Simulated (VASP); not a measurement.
# Sn2PbO3 (P4mm) in VASP: a series of runs, part 2 of 2

VASP 6.6.1. The steps go on from the part before.

### 3 Relaxation of cell and atoms, PBE

This run uses another cell than the first one, of 19.05 Å³/atom.

INCAR reads:

```
SYSTEM = Sn2PbO3
  ALGO = Normal
  EDIFF = 1E-6
  EDIFFG = -0.04
  ENCUT = 600
  GGA = PE
  IBRION = 2
  ISIF = 3
  ISMEAR = 0
  KPAR = 2
  LASPH = .True.
  LCHARG = .False.
  LREAL = .False.
  LWAVE = .False.
  NELM = 60
  NSW = 90
  PREC = Accurate
  SIGMA = 0.1
```

KPOINTS reads:

```
k-points
0
Gamma
  4 4 2
  0 0 0
```

POSCAR reads:

```
Sn2PbO3
1.0
    3.9131173400      0.0000000000      0.0000000000
    0.0000000000      3.9131173400      0.0000000000
    0.0000000000      0.0000000000     14.9320108600
Sn Pb O
4 2 6
Direct
    0.0000000000      0.0000000000      0.0795000000
    0.5000000000      0.5000000000      0.2538333300
    0.5000000000      0.5000000000      0.5871666700
    0.5000000000      0.5000000000      0.9205000000
    0.0000000000      0.0000000000      0.4128333300
    0.0000000000      0.0000000000      0.7461666700
    0.0000000000      0.5000000000      0.0000000000
    0.0000000000      0.5000000000      0.3333333300
    0.0000000000      0.5000000000      0.6666666700
    0.5000000000      0.0000000000      0.0000000000
    0.5000000000      0.0000000000      0.3333333300
    0.5000000000      0.0000000000      0.6666666700
```

Potentials or basis: VASP PAW PBE potentials, release 64 (Sn_d, Pb_d, O).

The run is started by

```sh
$ cat potpaw_PBE.64/Sn_d/POTCAR potpaw_PBE.64/Pb_d/POTCAR potpaw_PBE.64/O/POTCAR > POTCAR
$ mpirun -np 2 vasp_std > vasp.out
```

Wall time 22 min (2 MPI ranks of Intel Xeon Platinum 8488C (Sapphire Rapids), shared host); peak memory 0.48 GiB.

It converged, with:

- Free energy: -66.9589 eV
- Relaxed volume: 20.06 Å³/atom
- Relaxed cell: a = 3.918 Å, b = 3.918 Å, c = 15.679 Å, α = 90.00°, β = 90.00°, γ = 90.00°
- Space group after relaxing (to 0.1 Å): P4mm (No. 99)
- Energy gained by relaxing: 22.8 meV/atom
- Ionic steps: 17
- Pressure after relaxing: 0.1 GPa
- Largest force after relaxing: 0.037 eV/Å
- Band gap on the k mesh: 0.86 eV (least direct gap 1.56 eV)

Forces in eV/Å, atoms in the order of the input:
```
Sn   0.000  0.000  0.037
Sn   0.000  0.000 -0.016
Sn   0.000  0.000  0.006
Sn   0.000  0.000 -0.004
Pb   0.000  0.000 -0.005
Pb   0.000  0.000  0.021
O    0.000  0.000  0.024
O    0.000  0.000 -0.034
O    0.000  0.000 -0.010
O    0.000  0.000  0.024
O    0.000  0.000 -0.034
O    0.000  0.000 -0.010
```

Stress tensor (GPa, compression positive):
```
 0.09  0.00  0.00
 0.00  0.09  0.00
 0.00  0.00 -0.03
```

Step by step:
```
step  energy change (eV)  largest force (eV/Å)  pressure (GPa)  volume (Å³)
   1              0.0000                0.9816            0.63       228.65
   2             -0.2225                0.5838           -0.14       231.15
   3             -0.2305                0.4878           -0.28       231.73
   4             -0.2445                0.0813            0.55       230.78
   5             -0.2448                0.0915            0.46       230.89
   6             -0.2501                0.1216            0.03       232.53
   7             -0.2505                0.1657           -0.09       233.06
   8             -0.2557                0.1544           -0.07       233.79
   9             -0.2662                0.1192            0.04       235.96
  10             -0.2651                0.3352            0.33       240.25
  11             -0.2692                0.2186            0.17       238.03
  12             -0.2731                0.1115           -0.05       240.08
  13             -0.2733                0.0865           -0.09       240.57
  14             -0.2730                0.0826           -0.20       241.54
  15             -0.2733                0.0758           -0.14       240.77
  16             -0.2737                0.0753            0.16       240.61
  17             -0.2738                0.0367            0.05       240.67
```

Final structure:
```
Sn Pb O
1.0
     3.91787    0.00000    0.00000
     0.00000    3.91787    0.00000
     0.00000    0.00000   15.67879
Sn Pb O
4 2 6
Direct
  0.00000 0.00000 0.07694
  0.50000 0.50000 0.25801
  0.50000 0.50000 0.59402
  0.50000 0.50000 0.93039
  0.00000 0.00000 0.41032
  0.00000 0.00000 0.74613
  0.00000 0.50000 0.00044
  0.00000 0.50000 0.32792
  0.00000 0.50000 0.66374
  0.50000 0.00000 0.00044
  0.50000 0.00000 0.32792
  0.50000 0.00000 0.66374
```

Levels at points of the mesh, in eV from the valence-band top:
| k point | band 57 | band 58 | band 59 | band 60 | band 61 | band 62 | band 63 | band 64 |
| --- | --- | --- | --- | --- | --- | --- | --- | --- |
| (0.00, 0.00, 0.00) | -1.99 | -1.12 | -1.02 | 0.00 | 1.56 | 1.86 | 1.97 | 3.75 |
| (0.50, 0.00, 0.00) | -1.84 | -1.59 | -1.35 | -1.06 | 2.36 | 2.45 | 2.75 | 2.76 |
| (0.50, 0.50, 0.00) | -1.58 | -1.55 | -1.24 | -1.18 | 0.86 | 0.86 | 2.05 | 2.05 |
| (0.00, 0.00, 0.50) | -1.99 | -1.59 | -0.47 | -0.15 | 1.56 | 1.85 | 1.93 | 3.65 |
| (0.50, 0.00, 0.50) | -1.83 | -1.54 | -1.51 | -0.98 | 2.35 | 2.40 | 2.78 | 2.86 |
| (0.50, 0.50, 0.50) | -1.55 | -1.54 | -1.24 | -1.21 | 1.07 | 1.07 | 1.34 | 1.34 |

Caveat: spin-orbit coupling is left out, which moves the levels of the heavy elements. A k mesh can miss the band edges.

### 4 Relaxation of cell and atoms, PBE

This run uses another cell than the first one, of 19.79 Å³/atom.

INCAR reads:

```
ALGO     = Normal         # electronic algorithm
EDIFF    = 1E-6           # SCF threshold, eV
EDIFFG   = -0.01          # ionic threshold
ENCUT    = 600            # plane-wave cutoff, eV
GGA      = PE             # functional
IBRION   = 2              # ionic algorithm
ISIF     = 3              # what is computed and relaxed
ISMEAR   = 0              # smearing method
KPAR     = 2            
LASPH    = True           # aspherical terms in the spheres
LCHARG   = False          # write CHGCAR
LREAL    = False          # projectors in reciprocal space
LWAVE    = False          # write WAVECAR
NELM     = 100            # most SCF steps
NSW      = 100            # ionic steps
PREC     = Accurate       # precision mode
SIGMA    = 0.02           # smearing width, eV
```

KPOINTS reads:

```
k-points
0
Gamma
  8 8 2
```

POSCAR reads:

```
Sn2PbO3
1.0
    3.9215334681      0.0000000000      0.0000000000
    0.0000000000      3.9215334681      0.0000000000
    0.0000000000      0.0000000000     15.4410748223
Sn Pb O
4 2 6
Direct
    0.0000000000      0.0000000000      0.0816703124
    0.5000000000      0.5000000000      0.2527752052
    0.5000000000      0.5000000000      0.5940474712
    0.5000000000      0.5000000000      0.9338352925
    0.0000000000      0.0000000000      0.4065787750
    0.0000000000      0.0000000000      0.7480111576
    0.0000000000      0.5000000000      0.0042061223
    0.0000000000      0.5000000000      0.3230111990
    0.0000000000      0.5000000000      0.6643235717
    0.5000000000      0.0000000000      0.0042061223
    0.5000000000      0.0000000000      0.3230111990
    0.5000000000      0.0000000000      0.6643235717
```

The run is started by

```sh
$ cat potpaw_PBE.64/Sn_d/POTCAR potpaw_PBE.64/Pb_d/POTCAR potpaw_PBE.64/O/POTCAR > POTCAR
$ mpirun -np 2 vasp_std > vasp.out
```

Wall time 12 min (2 MPI ranks of Intel Xeon Platinum 8488C (Sapphire Rapids), shared host); peak memory 0.7 GiB.

The run converged. Its results:

```yaml
Free_energy: -66.9906 eV
Relaxed_volume: 19.82 Å³/atom
Relaxed_cell: a = 3.921 Å, b = 3.921 Å, c = 15.470 Å, α = 90.00°, β = 90.00°, γ = 90.00°
Space_group_after_relaxing_to_0.1_Å: P4mm (No. 99)
Energy_gained_by_relaxing: 0.1 meV/atom
Ionic_steps: 4
Pressure_after_relaxing: 0.0 GPa
Largest_force_after_relaxing: 0.010 eV/Å
Band_gap_on_the_k_mesh: 0.77 eV (least direct gap 1.55 eV)
```

Forces on the atoms (eV/Å):
```
Sn   0.000  0.000 -0.003
Sn   0.000  0.000  0.003
Sn   0.000  0.000  0.004
Sn   0.000  0.000  0.008
Pb   0.000  0.000 -0.009
Pb   0.000  0.000 -0.010
O    0.000  0.000  0.001
O    0.000  0.000  0.002
O    0.000  0.000  0.000
O    0.000  0.000  0.001
O    0.000  0.000  0.002
O    0.000  0.000  0.000
```

Stress tensor (GPa, compression positive):
```
-0.04  0.00  0.00
 0.00 -0.04  0.00
 0.00  0.00  0.05
```

Step by step:
```
step  energy change (eV)  largest force (eV/Å)  pressure (GPa)  volume (Å³)
   1              0.0000                0.0992            0.20       237.46
   2             -0.0005                0.0531           -0.19       238.33
   3             -0.0009                0.0144           -0.06       238.00
   4             -0.0011                0.0099           -0.01       237.88
```

Final structure:
```yaml
crystal:
  lattice:
    - [3.92132, 0.00000, 0.00000]
    - [0.00000, 3.92132, 0.00000]
    - [0.00000, 0.00000, 15.46992]
  atoms:
    - { symbol: Sn, position: [0.00000, 0.00000, 0.08177] }
    - { symbol: Sn, position: [0.50000, 0.50000, 0.25262] }
    - { symbol: Sn, position: [0.50000, 0.50000, 0.59389] }
    - { symbol: Sn, position: [0.50000, 0.50000, 0.93357] }
    - { symbol: Pb, position: [0.00000, 0.00000, 0.40668] }
    - { symbol: Pb, position: [0.00000, 0.00000, 0.74808] }
    - { symbol: O, position: [0.00000, 0.50000, 0.00431] }
    - { symbol: O, position: [0.00000, 0.50000, 0.32303] }
    - { symbol: O, position: [0.00000, 0.50000, 0.66435] }
    - { symbol: O, position: [0.50000, 0.00000, 0.00431] }
    - { symbol: O, position: [0.50000, 0.00000, 0.32303] }
    - { symbol: O, position: [0.50000, 0.00000, 0.66435] }
```

Levels at points of the mesh, in eV from the valence-band top:
```csv
k point,band 56,band 57,band 58,band 59,band 60,band 61,band 62,band 63,band 64,band 65
"(0.00, 0.00, 0.00)",-2.07,-2.07,-1.11,-1.03,-0.02,1.53,1.79,2.00,3.66,3.66
"(0.50, 0.00, 0.00)",-1.97,-1.90,-1.59,-1.36,-1.13,2.35,2.44,2.72,2.75,3.22
"(0.50, 0.50, 0.00)",-1.63,-1.62,-1.61,-1.31,-1.26,0.77,0.77,1.97,1.97,2.06
"(0.00, 0.00, 0.50)",-2.07,-2.07,-1.60,-0.48,-0.15,1.54,1.80,1.94,3.54,3.54
"(0.50, 0.00, 0.50)",-2.00,-1.85,-1.56,-1.56,-1.03,2.35,2.40,2.73,2.83,3.17
"(0.50, 0.50, 0.50)",-1.63,-1.61,-1.56,-1.31,-1.31,1.02,1.02,1.23,1.23,2.87
```

Caveat: spin-orbit coupling is left out, which moves the levels of the heavy elements. A k mesh can miss the band edges.

### 5 Overview

```csv
task,cell,k mesh,cutoff (eV),smearing,gap on the mesh (eV),pressure (GPa),relaxed volume (Å³/atom),largest force (eV/Å)
single point,"a = 3.920, b = 3.920, c = 15.661 Å, 12 atoms, atomic positions A",8 × 8 × 2,520,gaussian 0.02 eV,0.85,0.1,-,0.08
relaxation of cell and atoms,"relaxed from a = 3.913, b = 3.913, c = 14.932 Å, 12 atoms, atomic positions B",4 × 4 × 2,600,gaussian 0.1 eV,0.86,0.1,20.06,0.04
relaxation of cell and atoms,"relaxed from a = 3.922, b = 3.922, c = 15.441 Å, 12 atoms, atomic positions C",8 × 8 × 2,600,gaussian 0.02 eV,0.77,0.0,19.82,0.01
```

Alike in all rows: level PBE; potentials or basis VASP PAW PBE potentials, release 64 (Sn_d, Pb_d, O); no spin polarisation.

Caveats: spin-orbit coupling is left out, which moves the levels of the heavy elements.

Total energies depend on the potentials used, so only differences within one code and one set of settings carry meaning.
